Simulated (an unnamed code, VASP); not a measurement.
**ZnGeO2: VASP beside the unnamed code**

File INCAR:

```
SYSTEM = ZnGeO2
PREC = Accurate
ENCUT = 600
EDIFF = 1E-6
ISMEAR = 0
SIGMA = 0.1
LREAL = .False.
LASPH = .True.
NELM = 60
ALGO = Normal
ISIF = 3
LWAVE = .False.
LCHARG = .False.
GGA = PE
IBRION = 2
NSW = 90
EDIFFG = -0.04
```

KPOINTS

```
regular mesh
0
Gamma
  6 6 4
  0 0 0
```

File POSCAR:

```
ZnGeO2
1.0
    3.0097911600      0.0000000000      0.0000000000
    0.0000000000      3.0097911600      0.0000000000
    0.0000000000      0.0000000000      6.1060176700
Zn Ge O
1 1 2
Direct
    0.5000000000      0.5000000000      0.0000000000
    0.5000000000      0.5000000000      0.5000000000
    0.0000000000      0.0000000000      0.0000000000
    0.0000000000      0.0000000000      0.5000000000
```

Input for the unnamed code:

```yaml
crystal:
  lattice:
    - [3.00979116, 0.0, 0.0]
    - [0.0, 3.00979116, 0.0]
    - [0.0, 0.0, 6.10601767]
  atoms:
    - { symbol: Zn, position: [0.5, 0.5, 0.0] }
    - { symbol: Ge, position: [0.5, 0.5, 0.5] }
    - { symbol: O, position: [0.0, 0.0, 0.0] }
    - { symbol: O, position: [0.0, 0.0, 0.5] }
basis:
  ecutwfc: 420
kpoints:
  mp_grid: { grid: [6, 6, 4] }
hamiltonian:
  xc: pbe
scf:
  occupations: { method: gaussian, width: 0.1 }
  lower_state_search: "off"
output:
  forces: true
  stress: true
  eigenvalues: true
relax:
  adjacent_minimum: "off"
  f_tol: 0.04
  max_steps: 70
  cell: { stress_tol: 0.4 }
```

Alike in both runs: task relaxation of cell and atoms; functional PBE; k mesh 6 × 6 × 4; occupations gaussian, width 0.1 eV; no spin polarisation.

|  | VASP | unnamed code |
| --- | --- | --- |
| version | VASP 6.6.1 | unnamed code |
| potentials or method | VASP PAW PBE potentials, release 64 (Zn, Ge_d, O), cutoff 600 eV | scalar-relativistic, plane waves, PAW |
| valence electrons in the cell | 38 | 38 |

```csv
,VASP,unnamed code,unnamed code less VASP
"gap on the k mesh at the Fermi level, each at its own relaxed structure (eV)",none,none,-
relaxed volume (Å³/atom),16.23,16.93,+0.699
relaxed cell length with the largest relative difference (Å),7.250,7.568,+0.3183
```

A gap of «none» marks a metal or a gap that the smearing closes.

Noted on VASP's run: the volume moved by over 15 %.

How long it took:

|  | VASP | unnamed code |
| --- | --- | --- |
| wall time | not given | 54 s |
| run on | 1 core | 1 thread |
| processor | Intel Xeon Platinum 8559C (Emerald Rapids) | AMD EPYC (Zen 3) |
| launch command | `mpirun -np 1 vasp_std > vasp.out` | `dft run input.yaml --threads 1 --pin off --max-ram 2560MiB --backend cpu --events-out ev --progress --plain --runs-dir out` |

Each time is that of a single run on a host shared with other jobs, which can slow it. The unnamed code's time covers its whole relaxation, of 11 steps. The unnamed code was a development build.
